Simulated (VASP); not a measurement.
Set up this calculation in VASP 6.6.1, as the native input.

| Quantity | Value |
| --- | --- |
| Task | single point |
| Functional | PBEsol |
| Potentials or basis | VASP PAW PBE potentials, release 64 (S) |
| Cutoff | 520 eV |
| k mesh | 20 × 20 × 20 |
| Occupations | gaussian, width 0.15 eV |
| Spin | no spin polarisation |
| Dipole correction | no |
| Further INCAR settings | ALGO = Normal; EDIFF = 1e-06; NBANDS = 9 |

The structure of S lies in POSCAR:

```
S
1.0
    0.0000000000      1.9444915854      2.0442091026
    1.9444915854      0.0000000000      2.0442091026
    1.9444915854      1.9444915854      0.0000000000
S
1
Direct
    0.0000000000      0.0000000000      0.0000000000
```

This cell differs from its parent crystal: strain -0.025 along x and y, +0.025 along z.

The input as run:

INCAR

```
SYSTEM = S
PREC     = Accurate       ! precision mode
ENCUT    = 520            ! plane-wave cutoff, eV
EDIFF    = 1E-6           ! SCF threshold, eV
ISMEAR   = 0              ! smearing method
SIGMA    = 0.15           ! smearing width, eV
LREAL    = .False.        ! projectors in reciprocal space
LASPH    = .True.         ! aspherical terms in the spheres
NELM     = 60             ! most SCF steps
ALGO     = Normal         ! electronic algorithm
ISIF     = 2              ! what is computed and relaxed
LWAVE    = .False.        ! write WAVECAR
LCHARG   = .True.         ! write CHGCAR
GGA      = PS             ! functional
LELF     = .True.         ! ELF
LVHAR    = .True.       
NBANDS   = 9              ! bands
```

KPOINTS

```
Automatic mesh
0
Gamma
  20 20 20
  0 0 0
```

Potentials or basis: VASP PAW PBE potentials, release 64 (S).

Command:

```console
$ cat potpaw_PBE.64/S/POTCAR > POTCAR
$ mpirun -np 1 vasp_std > vasp.out
```

Results of the run:

```
Pressure               : -3.1 GPa
Band gap on the k mesh : zero (bands 3 and 4 overlap by 6.15 eV)
```

Caveat: the cell differs from its parent crystal (strain -0.025 along x and y, +0.025 along z); the cell stands under tension; the PAW data sets were made with another functional, which shifts forces and pressure a little.

Wall time 38 s on 1 thread of Intel(R) Xeon(R) Platinum 8259CL CPU @ 2.50GHz (Skylake/Cascade Lake), with other jobs on the host, peak memory 0.19 GiB.
